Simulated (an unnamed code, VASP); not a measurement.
Al12HO in VASP and in the unnamed code

```
Al O H
1.0
     5.71430    0.00000    0.00000
     0.00000    5.71430    0.00000
     0.00000    0.00000   22.17502
Al O H
12 1 1
Direct
  0.25000 0.25000 0.18038
  0.25000 0.75000 0.18038
  0.75000 0.25000 0.18038
  0.75000 0.75000 0.18038
  0.00000 0.00000 0.27441
  0.00000 0.50000 0.27441
  0.50000 0.00000 0.27441
  0.50000 0.50000 0.27441
  0.25000 0.25000 0.36866
  0.25000 0.75000 0.36866
  0.75000 0.25000 0.36866
  0.75000 0.75000 0.36866
  0.50000 0.50000 0.35603
  0.50000 0.50000 0.40113
```

Alike in both runs: task single point; functional PBE; k mesh 5 × 5 × 1; occupations gaussian, width 0.1 eV; collinear spin.

```csv
,VASP,unnamed code
version,VASP 6.6.1,unnamed code
potentials or method,"VASP PAW PBE potentials, release 64 (Al, O, H)","scalar-relativistic, plane waves, PAW"
plane-wave cutoff (eV),520,420
valence electrons in the cell,43,43
```

```tsv
	VASP	unnamed code	unnamed code less VASP
gap on the k mesh at the Fermi level (eV)	none	none	-
rms of the force components (eV/Å)	0.974	0.977	+0.0030
net moment per atom (μB)	0.00	0.00	0.000
work function, face that differs most (eV)	4.56	4.56	-0.001
```

Atom by atom the forces differ by 0.023 eV/Å (rms over components). A gap of «none» marks a metal or a gap that the smearing closes. The functional is the same, so the differences come from potentials, cutoffs and numerics. The unnamed code's warnings: seeded moment not kept.

Run times:

- unnamed code: 5 s of wall time on 4 threads of an AMD EPYC 9R45 (Zen 5), started by `dft run input.yaml --threads 4 --pin off --max-ram 12288MiB --backend cpu --events-out ev --progress --plain --runs-dir out`.

Each run was timed once on a host shared with other jobs, which can slow it. A time includes anything else that the run computed. The unnamed code was a development build.
